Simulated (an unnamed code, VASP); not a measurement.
## Two plane-wave programs on Be2ZnSe3

```xyz
12
Lattice="3.7791 0.0000 0.0000 -1.8896 3.2728 0.0000 0.0000 0.0000 18.7916" Properties=species:S:1:pos:R:3 pbc="T T T"
Be    0.0000    2.1819   18.7158
Be    0.0000    2.1819    6.3499
Be    1.8896    1.0909    9.3200
Be    1.8896    1.0909   15.7457
Zn    0.0000    2.1819   12.5686
Zn    1.8896    1.0909    3.1728
Se    0.0000    2.1819    2.1592
Se    0.0000    2.1819    8.6008
Se    0.0000    2.1819   15.0273
Se    1.8896    1.0909    5.6315
Se    1.8896    1.0909   11.5550
Se    1.8896    1.0909   17.9966
```

Alike in both runs: task single point; functional PBE; k mesh 6 × 6 × 1; occupations gaussian, width 0.1 eV; no spin polarisation.

|  | VASP | unnamed code |
| --- | --- | --- |
| version | VASP 6.6.1 | unnamed code |
| potentials or method | VASP PAW PBE potentials, release 64 (Be, Zn, Se) | scalar-relativistic, plane waves, PAW |
| plane-wave cutoff (eV) | 520 | 420 |
| valence electrons in the cell | 68 | 128 |

The unnamed code gave:

| Item | Value |
| --- | --- |
| gap on the k mesh at the Fermi level (eV) | 2.40 |
| least direct gap on the mesh (eV) | 2.49 |
| pressure (GPa) | 0.0 |
| rms of the force components (eV/Å) | 0.002 |

Which values does VASP return?

gap on the k mesh at the Fermi level (eV): 2.39; least direct gap on the mesh (eV): 2.49; pressure (GPa): 0.2; rms of the force components (eV/Å): 0.005.

Atom by atom the forces differ by 0.005 eV/Å (rms over components). VASP's potentials hold 68 valence electrons a cell and the unnamed code's 128, so a difference there can come from the potentials and not from the codes.

Cost of the runs:

|  | VASP | unnamed code |
| --- | --- | --- |
| wall time | not given | 2.7 s |
| run on | 1 core | 4 threads |
| processor | Intel Xeon Platinum 8488C (Sapphire Rapids) | Arm Neoverse V2 |
| launch command | `mpirun -np 1 vasp_std > vasp.out` | `dft run input.yaml --threads 4 --pin off --max-ram 8192MiB --backend cpu --events-out ev --progress --plain --runs-dir out` |

Each time is that of a single run on a shared host, so it is rough. A run may also have computed things that aren't shown. The unnamed code was a development build.
